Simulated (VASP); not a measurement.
Crystal: GaN.

```
Ga N
1.0
     3.18000    0.00000    0.00000
    -1.59000    2.75396    0.00000
     0.00000    0.00000    5.16600
Ga N
2 2
Direct
  0.33333 0.66667 0.00000
  0.66667 0.33333 0.50000
  0.33333 0.66667 0.37500
  0.66667 0.33333 0.87500
```

- Program: VASP 6.6.1
- Task: relaxation of cell and atoms
- Functional: PBE
- Potentials or basis: VASP PAW PBE potentials, release 64 (Ga_d, N)
- Cutoff: 600 eV
- k mesh: 6 × 6 × 3
- Occupations: gaussian, width 0.01 eV
- Spin: no spin polarisation

At the start: pressure 7.1 GPa; volume 11.31 Å³/atom.

Question: Where does the relaxation end?

Answer: Over 5 steps the energy falls by 10.0 meV/atom and the volume is 11.75 Å³/atom (+3.8 %); space group P6_3mc (No. 186, to 0.1 Å) before and after.

Step by step:
```
step  energy change (eV)  largest force (eV/Å)  pressure (GPa)  volume (Å³)
   1              0.0000                0.1338            7.15        45.24
   2             -0.0114                0.0618           -5.19        48.63
   3             -0.0398                0.0113           -0.01        47.02
   4             -0.0398                0.0132            0.13        46.98
   5             -0.0398                0.0078            0.12        46.98
```

Final structure:
```cif
data_structure
_symmetry_space_group_name_H-M 'P 1'
_symmetry_Int_Tables_number 1
_cell_length_a 3.2169
_cell_length_b 3.2169
_cell_length_c 5.2425
_cell_angle_alpha 90.000
_cell_angle_beta 90.000
_cell_angle_gamma 120.000
_cell_volume 46.98
loop_
_atom_site_label
_atom_site_type_symbol
_atom_site_fract_x
_atom_site_fract_y
_atom_site_fract_z
_atom_site_occupancy
Ga1 Ga 0.33333 0.66667 0.99924 1
Ga2 Ga 0.66667 0.33333 0.49924 1
N1 N 0.33333 0.66667 0.37576 1
N2 N 0.66667 0.33333 0.87576 1
```

Time and hardware: the PBE cell relaxation behind this (4 atoms in its input) took 71 s of wall time on one MPI rank of Intel Xeon 8481C. Launch command: `mpirun -np 1 vasp_std > vasp.out`. The host was shared, so the time is rough.
